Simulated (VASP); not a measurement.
# C in VASP: single point with PBE+D3(BJ)

Aim: the single point of C with PBE+D3(BJ).

Program: VASP 6.6.1. These are calculated values, not measurements. Logs are shortened: lines on timing, memory, paths and dates and some standing lists are left out, and cuts for length are marked.

**1. The cell of the first run**

The cell holds a slab with vacuum, 4 atoms: a = 2.466 Å, b = 2.466 Å, c = 17.500 Å, α = 90.00°, β = 90.00°, γ = 120.00°.

**2. Single point, PBE+D3(BJ)**

INCAR

```
PREC = Accurate
ENCUT = 520
EDIFF = 1E-6
ISMEAR = 0
SIGMA = 0.1
LREAL = F
LASPH = T
NELM = 120
ALGO = Normal
ISIF = 2
LWAVE = F
LCHARG = F
LDIPOL = T
IDIPOL = 3
DIPOL = 0.5 0.5 0.343
GGA = PE
IVDW = 12
NBANDS = 16
GGA_COMPAT = F
NELMDL = -8
```

KPOINTS

```
regular mesh
0
Gamma
  15 15 1
```

POSCAR

```
C
1.0
    2.4657005786      0.0000000000      0.0000000000
   -1.2328502893      2.1353593392      0.0000000000
    0.0000000000      0.0000000000     17.5000000000
C
4
Direct
    0.3333333333      0.6666666667      0.2571428571
    0.6666666667      0.3333333333      0.2571428571
    0.3333333333      0.6666666667      0.4291428571
    0.6666666667      0.3333333333      0.4291428571
```

Potentials or basis: VASP PAW PBE potentials, release 64 (C).

Run with:

```sh
$ cat potpaw_PBE.64/C/POTCAR > POTCAR
$ mpirun -np 1 vasp_std > vasp.out
```

OUTCAR:

```text
PREC = Accurate
   ENCUT = 520
   EDIFF = 1E-6
   ISMEAR = 0
   LREAL = F
   LASPH = T
   NELM = 120
   ISIF = 2
   GGA = PE
   IVDW = 12
   NELMDL = -8
 IVDW          = 12

 ion  position               nearest neighbor table
   1  0.333  0.667  0.257-   2 1.42   2 1.42   2 1.42
   2  0.667  0.333  0.257-   1 1.42   1 1.42   1 1.42
   3  0.333  0.667  0.429-   4 1.42   4 1.42   4 1.42
   4  0.667  0.333  0.429-   3 1.42   3 1.42   3 1.42

  LATTYP: Found a hexagonal cell.
 ALAT       =     2.4657005786
 C/A-ratio  =     7.0973743332

  Lattice vectors:

 A1 = (   2.4657005786,   0.0000000000,   0.0000000000)
 A2 = (  -1.2328502893,   2.1353593392,   0.0000000000)
 A3 = (   0.0000000000,   0.0000000000,  17.5000000000)

Analysis of symmetry for initial positions (statically):
=====================================================================
 Subroutine PRICEL returns:
 Original cell was already a primitive cell.

 Routine SETGRP: Setting up the symmetry group for a
 hexagonal supercell.

 Subroutine GETGRP returns: Found 24 space group operations
 (whereof 12 operations were pure point group operations)
 out of a pool of 24 trial point group operations.

The static configuration has the point symmetry C_6v.
 The point group associated with its full space group is D_6h.

Analysis of symmetry for dynamics (positions and initial velocities):
=====================================================================
 Subroutine PRICEL returns:
 Original cell was already a primitive cell.

 Routine SETGRP: Setting up the symmetry group for a
 hexagonal supercell.

 Subroutine GETGRP returns: Found 24 space group operations
 (whereof 12 operations were pure point group operations)
 out of a pool of 24 trial point group operations.

The dynamic configuration has the point symmetry C_6v.
 The point group associated with its full space group is D_6h.

 Subroutine INISYM returns: Found 24 space group operations
 (whereof 12 operations are pure point group operations),
 and found     1 'primitive' translations

----------------------------------------------------------------------------------------

                                     Primitive cell

  volume of cell :      92.1402

  direct lattice vectors                    reciprocal lattice vectors
     2.465700579  0.000000000  0.000000000     0.405564248  0.234152628  0.000000000
    -1.232850289  2.135359339  0.000000000     0.000000000  0.468305255  0.000000000
     0.000000000  0.000000000 17.500000000     0.000000000  0.000000000  0.057142857

  length of vectors
     2.465700579  2.465700579 17.500000000     0.468305255  0.468305255  0.057142857

  position of ions in fractional coordinates (direct lattice)
     0.333333333  0.666666667  0.257142857
     0.666666667  0.333333333  0.257142857
     0.333333333  0.666666667  0.429142857
     0.666666667  0.333333333  0.429142857

  ion indices of the primitive-cell ions
   primitive index   ion index
                 1           1
                 2           2
                 3           3
                 4           4

----------------------------------------------------------------------------------------

 KPOINTS: regular mesh

Automatic generation of k-mesh.
 Grid dimensions read from file:
 generate k-points for:   15   15    1

 Generating k-lattice:

  Cartesian coordinates                     Fractional coordinates (reciprocal lattice)
     0.027037617  0.015610175  0.000000000     0.066666667  0.000000000  0.000000000
     0.000000000  0.031220350  0.000000000     0.000000000  0.066666667  0.000000000
     0.000000000  0.000000000  0.057142857     0.000000000  0.000000000  1.000000000

  Length of vectors
     0.031220350  0.031220350  0.057142857

  Shift w.r.t. Gamma in fractional coordinates (k-lattice)
     0.000000000  0.000000000  0.000000000

 Subroutine IBZKPT returns following result:
 ===========================================

 Found     27 irreducible k-points:

 Following reciprocal coordinates:
            Coordinates               Weight
  0.000000  0.000000  0.000000      1.000000
  0.066667  0.000000  0.000000      6.000000
  0.133333 -0.000000  0.000000      6.000000
  0.200000  0.000000  0.000000      6.000000
  0.266667 -0.000000  0.000000      6.000000
  0.333333 -0.000000  0.000000      6.000000
[... 16 lines left out ...]
  0.333333  0.200000  0.000000     12.000000
  0.400000  0.200000  0.000000      6.000000
 [... further k-points ...]
   k-points           NKPTS =     27   k-points in BZ     NKDIM =     27   number of bands    NBANDS=     16
   number of dos      NEDOS =    301   number of ions     NIONS =      4
   total plane-waves  NPLWV =  45360
   dimension x,y,z NGX =    18 NGY =   18 NGZ =  140
   dimension x,y,z NGXF=    36 NGYF=   36 NGZF=  280
   ions per type =               4
   NGX,Y,Z   is equivalent  to a cutoff of  12.14, 12.14, 13.30 a.u.
   NGXF,Y,Z  is equivalent  to a cutoff of  24.27, 24.27, 26.60 a.u.
 SYSTEM =  unknown system
   PREC   = accura    normal or accurate (medium, high low for compatibility)
   ISTART =      0    job   : 0-new  1-cont  2-samecut
   ICHARG =      2    charge: 1-file 2-atom 10-const
   ISPIN  =      1    spin polarized calculation?
   LNONCOLLINEAR =      F non collinear calculations
   LSORBIT =      F    spin-orbit coupling
   LASPH  =      T    aspherical Exc in radial PAW
   ENCUT  =  520.0 eV  38.22 Ry    6.18 a.u.   4.58  4.58 32.54*2*pi/ulx,y,z
   NELM   =    120;   NELMIN=  2; NELMDL= -8     # of ELM steps
   EDIFF  = 0.1E-05   stopping-criterion for ELM
   LREAL  =      F    real-space projection
[... 7 lines left out ...]
   TEBEG  =    0.0;   TEEND  =   0.0 temperature during run
   PSTRESS=    0.0 pullay stress
   NELECT =      16.0000    total number of electrons
   NUPDOWN=      -1.0000    fix difference up-down
   EMIN   =  10.00;   EMAX   =-10.00  energy-range for DOS
   EFERMI =   0.00;   METHOD = LEGACY
   ISMEAR =     0;   SIGMA  =   0.10  broadening in eV -4-tet -1-fermi 0-gaus
   EFERMI_NEDOS =   21; number of points for ismear=-14 and -15
   IALGO  =     38    algorithm
   IMIX   =      4    mixing-type and parameters
     AMIX     =   0.40;   BMIX     =  1.00
     AMIX_MAG =   1.60;   BMIX_MAG =  1.00
  volume/ion in A,a.u.               =      23.04       155.45
  Fermi-wavevector in a.u.,A,eV,Ry     =   0.913338  1.725959 11.349803  0.834187
  Thomas-Fermi vector in A             =   2.037838
   LORBIT       =      0    0 simple, 1 ext, 2 COOP (PROOUT), +10 PAW based schemes
   GGA     = PE    functional components
   LHFCALC =     F    Hartree Fock is set to
   AEXX    =    0.0000 exact exchange contribution
   IVDW    =    12    specifies the selected vdW correction
   LEPSILON=     F    determine dielectric tensor
   LRPA    =     F    only Hartree local field effects (RPA)
 non-spin polarized calculation
 Gauss-broadening in eV      SIGMA  =   0.10
  energy-cutoff  :      520.00
  volume of cell :       92.14
 maximum number of plane-waves:      2521
   NGX =  9   NGY =  9   NGZ = 65

 dipolmoment           0.000000      0.000000      0.000001 electrons x Angstroem

 number of electron      15.9999997 magnetization

 dipolmoment           0.000000      0.000000     -0.000000 electrons x Angstroem

 Free energy of the ion-electron system (eV)
  ---------------------------------------------------
  ext. energy  EPLUGINS =         0.00000000
  ---------------------------------------------------
  free energy    TOTEN  =       -36.72129548 eV

  energy without entropy =      -36.72129548  energy(sigma->0) =      -36.72129548

 E-fermi :  -0.8693     XC(G=0):  -4.3558

 val. band max:       -1.3137138285   @ k =   0.3333   0.2667   0.0000
 cond. band min:      -0.4339066664   @ k =   0.3333   0.2667   0.0000
 fundamental gap:      0.8798071621
 Fermi energy:        -0.8692659199

 k-point     1 :       0.0000    0.0000    0.0000
  band No.  band energies     occupation
      1     -20.5690      2.00000
      2     -20.2300      2.00000
      3      -9.2737      2.00000
      4      -7.6385      2.00000
      5      -3.9261      2.00000
      6      -3.9261      2.00000
[... 8 lines left out ...]
     15       7.3824      0.00000
     16       7.5107      0.00000

 k-point     2 :       0.0667    0.0000    0.0000
  band No.  band energies     occupation
      1     -20.4629      2.00000
      2     -20.1257      2.00000
      3      -9.1466      2.00000
      4      -7.5160      2.00000
      5      -4.3560      2.00000
      6      -4.2927      2.00000
[... 8 lines left out ...]
     15       7.5679      0.00000
     16       7.8348      0.00000

 k-point     3 :       0.1333   -0.0000    0.0000
  band No.  band energies     occupation
      1     -20.1455      2.00000
      2     -19.8137      2.00000
      3      -8.7670      2.00000
      4      -7.1508      2.00000
      5      -5.4969      2.00000
      6      -5.4104      2.00000
[... 8 lines left out ...]
     15       7.6067      0.00000
     16       8.8285      0.00000

 k-point     4 :       0.2000    0.0000    0.0000
  band No.  band energies     occupation
      1     -19.6190      2.00000
      2     -19.2959      2.00000
      3      -8.1417      2.00000
      4      -7.0596      2.00000
      5      -6.9454      2.00000
      6      -6.5498      2.00000
[... 8 lines left out ...]
     15       7.4933      0.00000
     16       7.7069      0.00000

 k-point     5 :       0.2667   -0.0000    0.0000
  band No.  band energies     occupation
      1     -18.8877      2.00000
      2     -18.5768      2.00000
      3      -8.8078      2.00000
      4      -8.6630      2.00000
      5      -7.2835      2.00000
      6      -6.1097      2.00000
[... 8 lines left out ...]
     15       7.2551      0.00000
     16       7.9399      0.00000

 k-point     6 :       0.3333   -0.0000    0.0000
  band No.  band energies     occupation
      1     -17.9597      2.00000
      2     -17.6636      2.00000
      3     -10.5868      2.00000
      4     -10.4141      2.00000
      5      -6.6812      2.00000
      6      -6.6077      2.00000
[... 8 lines left out ...]
     15       7.6200      0.00000
     16       9.2037      0.00000
[... 267 lines left out ...]
 k-point    21 :       0.2000    0.2000    0.0000
  band No.  band energies     occupation
      1     -17.7571      2.00000
      2     -17.4645      2.00000
      3      -9.8881      2.00000
      4      -9.7282      2.00000
      5      -8.3893      2.00000
      6      -8.2705      2.00000
[... 8 lines left out ...]
     15       9.6299      0.00000
     16       9.9177      0.00000

 k-point    22 :       0.2667    0.2000    0.0000
  band No.  band energies     occupation
      1     -16.7532      2.00000
      2     -16.4765      2.00000
      3     -11.1818      2.00000
      4     -11.0004      2.00000
      5      -9.2142      2.00000
      6      -9.0838      2.00000
[... 8 lines left out ...]
     15      10.2953      0.00000
     16      10.3914      0.00000

 k-point    23 :       0.3333    0.2000    0.0000
  band No.  band energies     occupation
      1     -15.6005      2.00000
      2     -15.3407      2.00000
      3     -12.6172      2.00000
      4     -12.4139      2.00000
      5      -9.6436      2.00000
      6      -9.5076      2.00000
[... 8 lines left out ...]
     15      10.2686      0.00000
     16      11.0412      0.00000

 k-point    24 :       0.4000    0.2000    0.0000
  band No.  band energies     occupation
      1     -14.6695      2.00000
      2     -14.4170      2.00000
      3     -13.6584      2.00000
      4     -13.4460      2.00000
      5      -9.7771      2.00000
      6      -9.6396      2.00000
[... 8 lines left out ...]
     15      11.1338      0.00000
     16      11.4147      0.00000

 [... further k-points ...]

------------------------ aborting loop because EDIFF is reached ----------------------------------------

 vacuum level on the upper side and lower side of the slab       (xc-potential included)        -0.144        -0.145

 Edisp (eV)   -0.51494

 E8    (eV) :    -0.1558

  FORCE on cell =-STRESS in cart. coord.  units (eV):
  Direction    XX          YY          ZZ          XY          YZ          ZX
  --------------------------------------------------------------------------------------
  -------------------------------------------------------------------------------------
  Total      -0.10225    -0.10225     1.57002     0.00000     0.00000     0.00000
  in kB      -1.77789    -1.77789    27.30026     0.00000     0.00000     0.00000
  external pressure =        7.91 kB  Pullay stress =        0.00 kB

 VOLUME and BASIS-vectors are now :
 -----------------------------------------------------------------------------
  energy-cutoff  :      520.00
  volume of cell :       92.14
      direct lattice vectors                 reciprocal lattice vectors
     2.465700579  0.000000000  0.000000000     0.405564248  0.234152628  0.000000000
    -1.232850289  2.135359339  0.000000000     0.000000000  0.468305255  0.000000000
     0.000000000  0.000000000 17.500000000     0.000000000  0.000000000  0.057142857

 POSITION                                       TOTAL-FORCE (eV/Angst)
 -----------------------------------------------------------------------------------
     -0.00000      1.42357      4.50000         0.000000      0.000000     -0.264862
      1.23285      0.71179      4.50000        -0.000000     -0.000000     -0.264862
     -0.00000      1.42357      7.51000         0.000000      0.000000      0.264862
      1.23285      0.71179      7.51000        -0.000000     -0.000000      0.264862
 -----------------------------------------------------------------------------------
    total drift:                                0.000000      0.000000     -0.000007

  FREE ENERGIE OF THE ION-ELECTRON SYSTEM (eV)
  ---------------------------------------------------
  free  energy   TOTEN  =       -37.2362308124 eV

  energy  without entropy=      -37.2362308124  energy(sigma->0) =      -37.23623081

 vacuum level on the upper side and lower side of the slab         3.372         3.371
```

Wall time 64 s (1 thread of Intel Xeon 8481C, shared host); peak memory 0.21 GiB.

What came out:

```
Free energy                : -37.2362 eV
Largest force              : 0.265 eV/Å
Dispersion energy per atom : -0.129 eV
```

Forces in eV/Å, atoms in the order of the input:
```
C    0.000  0.000 -0.265
C    0.000  0.000 -0.265
C    0.000  0.000  0.265
C    0.000  0.000  0.265
```
